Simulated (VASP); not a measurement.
Set up this calculation in VASP 6.6.1, as the native input.

```yaml
Task: single point
Functional: PBE
Potentials_or_basis: VASP PAW PBE potentials, release 64 (Zr_sv, O)
Cutoff: 600 eV
k_mesh: 8 × 8 × 8
Occupations: gaussian, width 0.1 eV
Spin: no spin polarisation
Dipole_correction: no
Further_INCAR_settings: ALGO = Normal; EDIFF = 1e-06; NBANDS = 35
```

The structure of Zr4O lies in POSCAR:

```
Zr4O
1.0
    5.1055814943      0.0000000000      0.0000000000
    0.0000000000      5.1055814943      0.0000000000
    0.0000000000      0.0000000000      5.1055814943
Zr O
4 1
Direct
    0.5000000000      0.5000000000      0.5000000000
    0.0000000000      0.5000000000      0.5000000000
    0.5000000000      0.0000000000      0.5000000000
    0.5000000000      0.5000000000      0.0000000000
    0.0000000000      0.0000000000      0.0000000000
```

One way to write it, as run:

INCAR

```
PREC = Accurate
ENCUT = 600
EDIFF = 1E-6
ISMEAR = 0
SIGMA = 0.1
LREAL = F
LASPH = T
NELM = 120
ALGO = Normal
ISIF = 2
LWAVE = F
LCHARG = F
GGA = PE
NBANDS = 35
GGA_COMPAT = F
```

KPOINTS

```
Automatic mesh
0
Gamma
  8 8 8
```

Potentials or basis: VASP PAW PBE potentials, release 64 (Zr_sv, O).

Command:

```console
$ cat potpaw_PBE.64/Zr_sv/POTCAR potpaw_PBE.64/O/POTCAR > POTCAR
$ mpirun -np 1 vasp_std > vasp.out
```

It gave:

* Pressure: 0.1 GPa
* Band gap on the k mesh: zero (band 27 reaches 5.64 eV, above the bottom of band 28 at 4.67 eV)

It took 4.7 min on 1 thread of Intel Xeon 6975P-C, with other jobs on the host, peak memory 0.35 GiB.
